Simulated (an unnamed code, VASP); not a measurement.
Rb2YGa2 in VASP and in the unnamed code

```xyz
5
Lattice="-2.3775 2.3775 6.2380 2.3775 -2.3775 6.2380 2.3775 2.3775 -6.2380" Properties=species:S:1:pos:R:3 pbc="T T T"
Rb    2.3775    0.0000    3.1190
Rb    0.0000    2.3775    3.1190
Y     0.0000    0.0000    0.0000
Ga    0.0000    0.0000    7.8100
Ga    0.0000    0.0000    4.6660
```

Alike in both runs: task single point; functional PBE; k mesh 6 × 6 × 6; occupations gaussian, width 0.1 eV; no spin polarisation.

|  | VASP | unnamed code |
| --- | --- | --- |
| version | VASP 6.6.1 | unnamed code |
| potentials or method | VASP PAW PBE potentials, release 64 (Rb_sv, Y_sv, Ga_d) | scalar-relativistic, plane waves, PAW |
| plane-wave cutoff (eV) | 520 | 420 |
| valence electrons in the cell | 55 | 55 |

The unnamed code gave:

```
gap on the k mesh at the Fermi level (eV)                     : none
pressure (GPa)                                                : 10.3
traceless stress, the component that is largest in VASP (GPa) : -2.00
rms of the force components (eV/Å)                            : 1.455
```

**Question.** What did VASP give for the same quantities?

**Answer.** gap on the k mesh at the Fermi level (eV): none; pressure (GPa): 10.4; traceless stress, the component that is largest in VASP (GPa): -2.05; rms of the force components (eV/Å): 1.465.

Atom by atom the forces differ by 0.009 eV/Å (rms over components). A gap of «none» marks a metal or a gap that the smearing closes.

Time and hardware:

- unnamed code: 7 s of wall time on 1 thread of an Arm Neoverse V2, started by `dft run input.yaml --threads 1 --pin off --max-ram 2560MiB --backend cpu --events-out ev --progress --plain --runs-dir out`.

Each run was timed once on a shared host, so it is rough. A run may also have computed things that aren't shown. The unnamed code was a development build. These times show the scale of the cost.
